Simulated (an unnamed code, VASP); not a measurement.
MgO in VASP and in the unnamed code

```
CELL_PARAMETERS angstrom
3.27340 0.00000 0.00000
-1.63670 2.83485 0.00000
0.00000 0.00000 4.91274
ATOMIC_POSITIONS crystal
Mg 0.33333 0.66667 0.00165
Mg 0.66667 0.33333 0.50165
O 0.33333 0.66667 0.40295
O 0.66667 0.33333 0.90295
```

Alike in both runs: functional LDA; k mesh 6 × 6 × 4; occupations gaussian, width 0.02 eV; no spin polarisation.

The unnamed code relaxed the structure, and its values are those at the end. VASP's run is a single point on that final structure, the one shown.

|  | VASP | unnamed code |
| --- | --- | --- |
| version | VASP 6.6.1 | unnamed code |
| potentials or method | VASP PAW LDA potentials, release 64 (Mg, O), cutoff 600 eV | scalar-relativistic, plane waves, PAW |
| valence electrons in the cell | 16 | 32 |

|  | VASP | unnamed code | unnamed code less VASP |
| --- | --- | --- | --- |
| gap on the k mesh at the Fermi level (eV) | 3.54 | 3.54 | +0.005 |
| least direct gap on the mesh (eV) | 3.54 | 3.54 | +0.005 |
| pressure (GPa) | -1.4 | 0.0 | +1.35 |

LDA's correlation is that of Perdew and Zunger in VASP and of Perdew and Wang (1992) in the unnamed code. VASP's potentials hold 16 valence electrons a cell and the unnamed code's 32, so a difference there can come from the potentials and not from the codes.

Run times:

- unnamed code: 8.3 s of wall time on 2 threads of an Intel Xeon at 2.3 GHz, started by `dft run input.yaml --threads 2 --pin off --max-ram 6144MiB --backend cpu --events-out ev --progress --plain --runs-dir out`.

Each run was timed once on a host shared with other jobs, which can slow it. The unnamed code's time covers its whole relaxation, of 8 steps. The unnamed code was a development build.
